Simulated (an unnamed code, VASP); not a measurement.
# Al3BAs4 in VASP and in the unnamed code

File POSCAR:

```
Al3BAs4
1.0
    3.8561702425      0.0000000000      0.0000000000
    0.0000000000      3.8733027046      5.5077693993
    0.0000000000     -3.8733027046      5.5077693993
B Al As
1 3 4
Direct
    0.0000000000     -0.0024363076     -0.0024363076
    0.5000000000     -0.0009656825      0.5019775188
    0.5000000000      0.5019775188     -0.0009656825
    0.0000000000      0.4982061878      0.4982061878
    0.5000000000      0.1083713777      0.1083713777
    0.0000000000      0.1132114755      0.6577118710
    0.0000000000      0.6577118710      0.1132114755
    0.5000000000      0.6239235593      0.6239235593
```

Contents of INCAR.step1:

```
PREC = Accurate
ENCUT = 420
EDIFF = 1E-5
ISMEAR = 0
SIGMA = 0.01
LREAL = F
LASPH = T
NELM = 120
ALGO = Normal
ISIF = 2
LWAVE = T
NBANDS = 26
GGA = PE
GGA_COMPAT = F
```

File INCAR.step2:

```
PREC = Accurate
ENCUT = 420
EDIFF = 1E-6
ISMEAR = 0
SIGMA = 0.01
LREAL = F
LASPH = T
NELM = 120
ALGO = Normal
ISIF = 2
LWAVE = F
LCHARG = T
GGA = PE
LHFCALC = T
HFSCREEN = 0.2079
PRECFOCK = Normal
LELF = T
LVHAR = T
NBANDS = 26
ISTART = 1
GGA_COMPAT = F
```

The input KPOINTS:

```
regular mesh
0
Gamma
  4 2 2
```

Input for the unnamed code:

```yaml
crystal:
  lattice:
    - [3.8561702425, 0.0, 0.0]
    - [0.0, 3.8733027046, 5.5077693993]
    - [0.0, -3.8733027046, 5.5077693993]
  atoms:
    - { symbol: B, position: [0.0, -0.0024363076, -0.0024363076] }
    - { symbol: Al, position: [0.5, -0.0009656825, 0.5019775188] }
    - { symbol: Al, position: [0.5, 0.5019775188, -0.0009656825] }
    - { symbol: Al, position: [0.0, 0.4982061878, 0.4982061878] }
    - { symbol: As, position: [0.5, 0.1083713777, 0.1083713777] }
    - { symbol: As, position: [0.0, 0.1132114755, 0.657711871] }
    - { symbol: As, position: [0.0, 0.657711871, 0.1132114755] }
    - { symbol: As, position: [0.5, 0.6239235593, 0.6239235593] }
kpoints:
  mp_grid: { grid: [4, 2, 2] }
  band_path:
    path:
      - [0.0, 0.0, 0.0]
      - [0.0, 0.5, 0.5]
      - [0.0, 0.6263621657, 0.3736378343]
      - [0.0, 0.3736378343, -0.3736378343]
      - [0.5, 0.0, 0.0]
      - [0.5, 0.3736378343, -0.3736378343]
      - [0.5, 0.6263621657, 0.3736378343]
      - [0.5, 0.5, 0.5]
      - [0.0, 0.5, 0.0]
    npoints: 1
hamiltonian:
  xc: hse06
scf:
  occupations: { method: fixed }
  n_extra_bands: 6
output:
  forces: true
  stress: true
  eigenvalues: true
```

Alike in both runs: task single point; functional HSE06; k mesh 4 × 2 × 2; no spin polarisation.

|  | VASP | unnamed code |
| --- | --- | --- |
| version | VASP 6.6.1 | unnamed code |
| potentials or method | VASP PAW PBE potentials, release 64 (B, Al, As) | plane waves, PAW |
| plane-wave cutoff (eV) | 420 | 420 |
| occupations | gaussian, width 0.01 eV | fixed |
| valence electrons in the cell | 32 | 72 |

|  | VASP | unnamed code | unnamed code less VASP |
| --- | --- | --- | --- |
| gap on the k mesh at the Fermi level (eV) | 1.20 | 1.20 | 0.000 |
| rms of the force components (eV/Å) | 0.039 | 0.047 | +0.0074 |

Atom by atom the forces differ by 0.008 eV/Å (rms over components). VASP's potentials hold 32 valence electrons a cell and the unnamed code's 72, so a difference there can come from the potentials and not from the codes. The unnamed code's warnings: stress exchange threshold loose, stress scf threshold loose.

The k mesh is coarse, so the values compare programs but aren't converged.

Run times:

|  | VASP | unnamed code |
| --- | --- | --- |
| wall time | not given | 58 s |
| run on | 1 core | 4 threads |
| processor | virtual AMD Turin | Arm Neoverse V2 |
| launch command | `mpirun -np 1 vasp_std > vasp.out` | `dft run input.yaml --threads 4 --pin off --max-ram 6451MiB --backend cpu --events-out ev --progress --plain --runs-dir out` |

Each run was timed once on a host shared with other jobs, which can slow it. A run may also have computed things that aren't shown. The unnamed code was a development build.
